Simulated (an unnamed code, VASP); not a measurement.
Mg2SeS4: VASP beside the unnamed code

```
Mg Se S
1.0
     2.00012    1.15477   12.43082
    -2.00012    1.15477   12.43082
     0.00000   -2.30953   12.43082
Mg Se S
2 1 4
Direct
  0.13786 0.13786 0.13786
  0.86214 0.86214 0.86214
  0.00000 0.00000 0.00000
  0.36799 0.36799 0.36799
  0.63201 0.63201 0.63201
  0.20821 0.20821 0.20821
  0.79179 0.79179 0.79179
```

Change from the starting cell: species swapped into the K4BeAs2 type (R-3m, No. 166).

Alike in both runs: functional PBE; k mesh 6 × 6 × 6; occupations gaussian, width 0.1 eV; no spin polarisation.

The unnamed code relaxed the structure, and its values are those at the end. VASP's run is a single point on that final structure, the one shown.

|  | VASP | unnamed code |
| --- | --- | --- |
| version | VASP 6.6.1 | unnamed code |
| potentials or method | VASP PAW PBE potentials, release 64 (Mg, Se, S) | scalar-relativistic, plane waves, PAW |
| plane-wave cutoff (eV) | 520 | 420 |
| valence electrons in the cell | 34 | 60 |

```tsv
	VASP	unnamed code	unnamed code less VASP
gap on the k mesh at the Fermi level (eV)	none	none	-
pressure (GPa)	0.0	0.1	+0.11
rms of the force components (eV/Å)	0.011	0.008	-0.0033
```

A gap of «none» marks a metal or a gap that the smearing closes. The functional is the same, so the differences come from potentials, cutoffs and numerics. VASP's potentials hold 34 valence electrons a cell and the unnamed code's 60, so a difference there can come from the potentials and not from the codes.

Cost of the runs:

|  | VASP | unnamed code |
| --- | --- | --- |
| wall time | not given | 221 s |
| run on | 1 core | 1 thread |
| processor | Intel Xeon Platinum 8175M (Skylake/Cascade Lake) | AMD EPYC 7B13 (Zen 3) |
| launch command | `mpirun -np 1 vasp_std > vasp.out` | `dft run input.yaml --threads 1 --pin off --max-ram 2560MiB --backend cpu --events-out ev --progress --plain --runs-dir out` |

Each run was timed once on a shared host, so it is rough. The unnamed code's time covers its whole relaxation, of 24 steps. The unnamed code was a development build.
